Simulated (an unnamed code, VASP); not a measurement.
**One calculation of TePb, two programs**

```xyz
2
Lattice="0.0000 3.2983 3.2983 3.2983 0.0000 3.2983 3.2983 3.2983 0.0000" Properties=species:S:1:pos:R:3 pbc="T T T"
Te    3.2983    3.2983    3.2983
Pb    0.0000    0.0000    0.0000
```

Alike in both runs: task single point; functional PBE; dispersion D3(BJ); k mesh 8 × 8 × 8; occupations gaussian, width 0.02 eV; no spin polarisation.

|  | VASP | unnamed code |
| --- | --- | --- |
| version | VASP 6.6.1 | unnamed code |
| potentials or method | VASP PAW PBE potentials, release 64 (Te, Pb_d) | scalar-relativistic, plane waves, PAW |
| plane-wave cutoff (eV) | 500 | 420 |
| valence electrons in the cell | 20 | 30 |

|  | VASP | unnamed code | unnamed code less VASP |
| --- | --- | --- | --- |
| gap on the k mesh at the Fermi level (eV) | 0.85 | 0.85 | -0.004 |
| least direct gap on the mesh (eV) | 0.85 | 0.85 | -0.004 |
| pressure (GPa) | -1.8 | -1.8 | +0.05 |

VASP's potentials hold 20 valence electrons a cell and the unnamed code's 30, so a difference there can come from the potentials and not from the codes. The unnamed code's warnings: dispersion switch in reach.

Spin-orbit coupling is off throughout.

Cost of the runs:

- unnamed code: 0.86 s of wall time on 4 threads of an Arm Neoverse V1, started by `dft run input.yaml --threads 4 --pin off --max-ram 10240MiB --backend cpu --events-out ev --progress --plain --runs-dir out`.

Each run was timed once on a host shared with other jobs, which can slow it. A time includes anything else that the run computed. The unnamed code was a development build. These times show the scale of the cost.
